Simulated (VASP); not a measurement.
## Rh: single point with PBE

The system is Rh, a slab with vacuum.

```
CELL_PARAMETERS angstrom
1.91497 -1.91497 0.00000
1.91497 0.00000 -1.91497
11.12396 11.12396 11.12396
ATOMIC_POSITIONS crystal
Rh 0.66667 0.66667 0.05737
Rh 0.00000 0.00000 0.63120
Rh 0.33333 0.33333 0.17214
Rh 0.66667 0.66667 0.40167
Rh 0.00000 0.00000 0.28690
Rh 0.33333 0.33333 0.51643
```

This cell differs from its parent crystal: the distance across one plane changed.

```json
{"Program": "VASP 6.6.1", "Task": "single point", "Functional": "PBE", "Potentials or basis": "VASP PAW PBE potentials, release 64 (Rh_pv)", "Cutoff": "520 eV", "k mesh": "25 × 25 × 5", "Occupations": "gaussian, width 0.15 eV", "Spin": "no spin polarisation"}
```

- Largest force: 0.310 eV/Å
- Band gap on the k mesh: zero (bands 45 and 46 overlap by 1.63 eV)

Forces on the atoms (eV/Å):
```
Rh   0.179  0.179  0.179
Rh  -0.179 -0.179 -0.179
Rh  -0.107 -0.107 -0.107
Rh   0.119  0.119  0.119
Rh  -0.119 -0.119 -0.119
Rh   0.107  0.107  0.107
```

Levels at points of the mesh, in eV from the Fermi level:
| k point | band 41 | band 42 | band 43 | band 44 | band 45 | band 46 | band 47 | band 48 |
| --- | --- | --- | --- | --- | --- | --- | --- | --- |
| (0.00, 0.00, 0.00) | -1.00 | -1.00 | -0.97 | -0.96 | -0.96 | -0.70 | -0.70 | -0.22 |

It took 25 min on 4 MPI ranks on Oxide Virtual Turin-like Processor (shared host), peak memory 1.2 GiB a rank.

Caveat: the cell differs from its parent crystal (the distance across one plane changed); there is no dipole correction, which matters where the two faces differ.
